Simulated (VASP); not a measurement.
# WSe2 in VASP: further runs, part 2 of 2

VASP 6.6.1. The steps go on from the part before.

## 3. Single point, r2SCAN+rVV10

POSCAR reads:

```
WSe2
1.0
    3.3008854764      0.0000000000      0.0000000000
   -1.6504427382      2.8586506775      0.0000000000
    0.0000000000      0.0000000000     44.8155508752
W Se
2 4
Direct
    0.3333333333      0.6666666667      0.2378210186
    0.3333333333      0.6666666667      0.3869621080
    0.6666666667      0.3333333333      0.2749551972
    0.6666666667      0.3333333333      0.2006851156
    0.0000000000      0.0000000000      0.4240980111
    0.0000000000      0.0000000000      0.3498279295
```

INCAR.step1 reads:

```
SYSTEM = WSe2
PREC = Accurate ; ENCUT = 440
ISMEAR = -1 ; SIGMA = 0.02
LREAL = .False. ; LASPH = .True.
NELM = 120 ; LDIPOL = .True.
IDIPOL = 3 ; DIPOL = 0.5 0.5 0.312
NBANDS = 35 ; GGA = PE
ALGO = Normal ; EDIFF = 1E-5
LWAVE = .True. ; LCHARG = .False.
GGA_COMPAT = .False. ; NELMDL = -8
```

INCAR.step2 reads:

```
SYSTEM = WSe2
PREC = Accurate ; ENCUT = 440
EDIFF = 1E-6 ; ISMEAR = -1
SIGMA = 0.02 ; LREAL = .False.
LASPH = .True. ; NELM = 120
ALGO = Normal ; ISIF = 2
LWAVE = .False. ; LCHARG = .True.
LDIPOL = .True. ; IDIPOL = 3
DIPOL = 0.5 0.5 0.312 ; METAGGA = R2SCAN
LMIXTAU = .True. ; LUSE_VDW = .True.
IVDW_NL = 2 ; BPARAM = 11.95
CPARAM = 0.0093 ; LELF = .True.
LVHAR = .True. ; LVACPOTAV = .True.
NBANDS = 35 ; ISTART = 1
GGA_COMPAT = .False.
```

KPOINTS reads:

```
Automatic mesh
0
Gamma
  12 12 1
  0 0 0
```

Potentials or basis: VASP PAW PBE potentials, release 64 (W_sv, Se).

The run is started by

```console
$ cat potpaw_PBE.64/W_sv/POTCAR potpaw_PBE.64/Se/POTCAR > POTCAR
$ cp INCAR.step1 INCAR
$ mpirun -np 1 vasp_std > vasp.out
$ cp INCAR.step2 INCAR
$ mpirun -np 1 vasp_std > vasp.out
```

OUTCAR:

```text
SYSTEM = WSe2
   PREC = Accurate
   ENCUT = 440
   EDIFF = 1E-6
   ISMEAR = -1
   LREAL = .False.
   LASPH = .True.
   NELM = 120
   ISIF = 2
   METAGGA = R2SCAN
   IVDW_NL = 2
   BPARAM = 11.95
   ISTART = 1

 ion  position               nearest neighbor table
   1  0.333  0.667  0.238-   3 2.53   3 2.53   3 2.53   4 2.53   4 2.53   4 2.53
   2  0.333  0.667  0.387-   6 2.53   6 2.53   6 2.53   5 2.53   5 2.53   5 2.53
   3  0.667  0.333  0.275-   1 2.53   1 2.53   1 2.53
   4  0.667  0.333  0.201-   1 2.53   1 2.53   1 2.53
   5  0.000  0.000  0.424-   2 2.53   2 2.53   2 2.53
   6  0.000  0.000  0.350-   2 2.53   2 2.53   2 2.53

  LATTYP: Found a hexagonal cell.
 ALAT       =     3.3008854764
 C/A-ratio  =    13.5768269440

  Lattice vectors:

 A1 = (   3.3008854764,   0.0000000000,   0.0000000000)
 A2 = (  -1.6504427382,   2.8586506775,   0.0000000000)
 A3 = (   0.0000000000,   0.0000000000,  44.8155508752)

Analysis of symmetry for initial positions (statically):
=====================================================================
 Subroutine PRICEL returns:
 Original cell was already a primitive cell.

 Routine SETGRP: Setting up the symmetry group for a
 hexagonal supercell.

 Subroutine GETGRP returns: Found 12 space group operations
 (whereof  6 operations were pure point group operations)
 out of a pool of 24 trial point group operations.

The static configuration has the point symmetry C_3v.
 The point group associated with its full space group is D_3d.

Analysis of symmetry for dynamics (positions and initial velocities):
=====================================================================
 Subroutine PRICEL returns:
 Original cell was already a primitive cell.

 Routine SETGRP: Setting up the symmetry group for a
 hexagonal supercell.

 Subroutine GETGRP returns: Found 12 space group operations
 (whereof  6 operations were pure point group operations)
 out of a pool of 24 trial point group operations.

The dynamic configuration has the point symmetry C_3v.
 The point group associated with its full space group is D_3d.

 Subroutine INISYM returns: Found 12 space group operations
 (whereof  6 operations are pure point group operations),
 and found     1 'primitive' translations

----------------------------------------------------------------------------------------

                                     Primitive cell

  volume of cell :     422.8831

  direct lattice vectors                    reciprocal lattice vectors
     3.300885476  0.000000000  0.000000000     0.302949014  0.174907695  0.000000000
    -1.650442738  2.858650678  0.000000000     0.000000000  0.349815389  0.000000000
     0.000000000  0.000000000 44.815550875     0.000000000  0.000000000  0.022313683

  length of vectors
     3.300885476  3.300885476 44.815550875     0.349815389  0.349815389  0.022313683

  position of ions in fractional coordinates (direct lattice)
     0.333333333  0.666666667  0.237821019
     0.333333333  0.666666667  0.386962108
     0.666666667  0.333333333  0.274955197
     0.666666667  0.333333333  0.200685116
     0.000000000  0.000000000  0.424098011
     0.000000000  0.000000000  0.349827930

  ion indices of the primitive-cell ions
   primitive index   ion index
                 1           1
[... 52 lines left out ...]
  0.333333  0.333333  0.000000      2.000000
   k-points           NKPTS =     19   k-points in BZ     NKDIM =     19   number of bands    NBANDS=     35
   number of dos      NEDOS =    301   number of ions     NIONS =      6
   total plane-waves  NPLWV = 184320
   dimension x,y,z NGX =    24 NGY =   24 NGZ =  320
   dimension x,y,z NGXF=    48 NGYF=   48 NGZF=  640
   ions per type =               2   4
   NGX,Y,Z   is equivalent  to a cutoff of  12.09, 12.09, 11.87 a.u.
   NGXF,Y,Z  is equivalent  to a cutoff of  24.17, 24.17, 23.74 a.u.
 SYSTEM =  WSe2
   PREC   = accura    normal or accurate (medium, high low for compatibility)
   ISTART =      1    job   : 0-new  1-cont  2-samecut
   ICHARG =      0    charge: 1-file 2-atom 10-const
   ISPIN  =      1    spin polarized calculation?
   LNONCOLLINEAR =      F non collinear calculations
   LSORBIT =      F    spin-orbit coupling
   LASPH  =      T    aspherical Exc in radial PAW
   ENCUT  =  440.0 eV  32.34 Ry    5.69 a.u.   5.65  5.65 76.65*2*pi/ulx,y,z
   NELM   =    120;   NELMIN=  2; NELMDL=  0     # of ELM steps
   EDIFF  = 0.1E-05   stopping-criterion for ELM
   LREAL  =      F    real-space projection
   EDIFFG = 0.1E-04   stopping-criterion for IOM
   NSW    =      0    number of steps for IOM
   IBRION =     -1    ionic relax: 0-MD 1-quasi-New 2-CG
   NFREE  =      0    steps in history (QN), initial steepest desc. (CG)
   ISIF   =      2    stress and relaxation
   ISYM   =      2    0-nonsym 1-usesym 2-fastsym
   POTIM  = 0.5000    time-step for ionic-motion
   TEBEG  =    0.0;   TEEND  =   0.0 temperature during run
   PSTRESS=    0.0 pullay stress
   NELECT =      52.0000    total number of electrons
   NUPDOWN=      -1.0000    fix difference up-down
   EMIN   =  10.00;   EMAX   =-10.00  energy-range for DOS
   EFERMI =   0.00;   METHOD = LEGACY
   ISMEAR =    -1;   SIGMA  =   0.02  broadening in eV -4-tet -1-fermi 0-gaus
   EFERMI_NEDOS =   21; number of points for ismear=-14 and -15
   IALGO  =     38    algorithm
   IMIX   =      4    mixing-type and parameters
     AMIX     =   0.40;   BMIX     =  1.00
     AMIX_MAG =   1.60;   BMIX_MAG =  1.00
  volume/ion in A,a.u.               =      70.48       475.63
  Fermi-wavevector in a.u.,A,eV,Ry     =   0.814084  1.538396  9.017025  0.662733
  Thomas-Fermi vector in A             =   1.923927
   LORBIT       =      0    0 simple, 1 ext, 2 COOP (PROOUT), +10 PAW based schemes
   METAGGA = R2SCAN    functional components
   LHFCALC =     F    Hartree Fock is set to
   AEXX    =    0.0000 exact exchange contribution
   IVDW_NL    =     2    kernel type
   BPARAM     =11.9500
   IVDW    =     0    specifies the selected vdW correction
   LEPSILON=     F    determine dielectric tensor
   LRPA    =     F    only Hartree local field effects (RPA)
 non-spin polarized calculation
  energy-cutoff  :      440.00
  volume of cell :      422.88
 maximum number of plane-waves:      8921
 NGX is ok and might be reduce to    24
   NGX = 11   NGY = 11   NGZ =153

 number of electron      51.9999990 magnetization

 dipolmoment           0.000000      0.000000      0.000001 electrons x Angstroem

 Free energy of the ion-electron system (eV)
  ---------------------------------------------------
  ext. energy  EPLUGINS =         0.00000000
  ---------------------------------------------------
  free energy    TOTEN  =      -162.30990570 eV

  energy without entropy =     -162.30990570  energy(sigma->0) =     -162.30990570

 E-fermi :  -1.6576     XC(G=0):  -3.4726

 val. band max:       -2.0582787293   @ k =   0.0000   0.0000   0.0000
 cond. band min:      -0.4671337951   @ k =   0.3333   0.3333   0.0000
 fundamental gap:      1.5911449342
 Fermi energy:        -1.6576267325

 k-point     1 :       0.0000    0.0000    0.0000
  band No.  band energies     occupation
      1     -78.1319      2.00000
      2     -78.1319      2.00000
      3     -41.7230      2.00000
      4     -41.7230      2.00000
      5     -41.6047      2.00000
      6     -41.6047      2.00000
[... 711 lines left out ...]
     34       3.1175      0.00000
     35       3.5118      0.00000

------------------------ aborting loop because EDIFF is reached ----------------------------------------

 vacuum level on the upper side and lower side of the slab       (xc-potential included)         0.013         0.012

  FORCE on cell =-STRESS in cart. coord.  units (eV):
  Direction    XX          YY          ZZ          XY          YZ          ZX
  --------------------------------------------------------------------------------------
  -------------------------------------------------------------------------------------
  Total        0.4886953      0.4886953      0.5198942     -0.0000000      0.0000000      0.0000000
  in kB        1.8515200      1.8515200      1.9697235     -0.0000000      0.0000000      0.0000000
  external PRESSURE =       1.8909212 kB  Pullay stress =       0.0000000 kB

 VOLUME and BASIS-vectors are now :
 -----------------------------------------------------------------------------
  energy-cutoff  :      440.00
  volume of cell :      422.88
      direct lattice vectors                 reciprocal lattice vectors
     3.300885476  0.000000000  0.000000000     0.302949014  0.174907695  0.000000000
    -1.650442738  2.858650678  0.000000000     0.000000000  0.349815389  0.000000000
     0.000000000  0.000000000 44.815550875     0.000000000  0.000000000  0.022313683

 POSITION                                       TOTAL-FORCE (eV/Angst)
 -----------------------------------------------------------------------------------
     -0.00000      1.90577     10.65808        -0.000000      0.000000     -0.001547
     -0.00000      1.90577     17.34192         0.000000     -0.000000      0.001547
      1.65044      0.95288     12.32227         0.000000     -0.000000      0.073508
      1.65044      0.95288      8.99381         0.000000     -0.000000     -0.079388
      0.00000      0.00000     19.00619        -0.000000      0.000000      0.079388
      0.00000      0.00000     15.67773        -0.000000      0.000000     -0.073508
 -----------------------------------------------------------------------------------
    total drift:                                0.000000     -0.000001      0.000077

  FREE ENERGIE OF THE ION-ELECTRON SYSTEM (eV)
  ---------------------------------------------------
  free  energy   TOTEN  =      -162.3099056950 eV

  energy  without entropy=     -162.3099056950  energy(sigma->0) =     -162.30990570

 vacuum level on the upper side and lower side of the slab         3.193         3.193
```

It took 68 min on 1 thread of Oxide Virtual Turin-like, shared host; peak memory 1.2 GiB.

Results:

| Item | Value |
| --- | --- |
| Free energy | -162.3099 eV |
| Largest force | 0.079 eV/Å |
| Band gap on the k mesh | 1.59 eV (least direct gap 1.69 eV) |
| Ionisation potential of the upper face | 5.25 eV |

Forces in eV/Å, atoms in the order of the input:
```
W    0.000  0.000 -0.002
W    0.000  0.000  0.002
Se   0.000  0.000  0.074
Se   0.000  0.000 -0.079
Se   0.000  0.000  0.079
Se   0.000  0.000 -0.074
```

Levels at points of the mesh, in eV from the valence-band top:
```csv
k point,band 22,band 23,band 24,band 25,band 26,band 27,band 28,band 29,band 30,band 31
"(0.00, 0.00, 0.00)",-1.46,-1.45,-1.45,-0.57,0.00,2.98,2.98,3.05,3.05,3.19
"(0.50, 0.00, 0.00)",-2.14,-1.22,-1.21,-1.13,-1.06,2.45,2.46,2.80,2.85,3.64
```

Caveat: the PAW data sets were made with another functional, which shifts forces and pressure a little; spin-orbit coupling is left out, which moves the levels of the heavy elements.
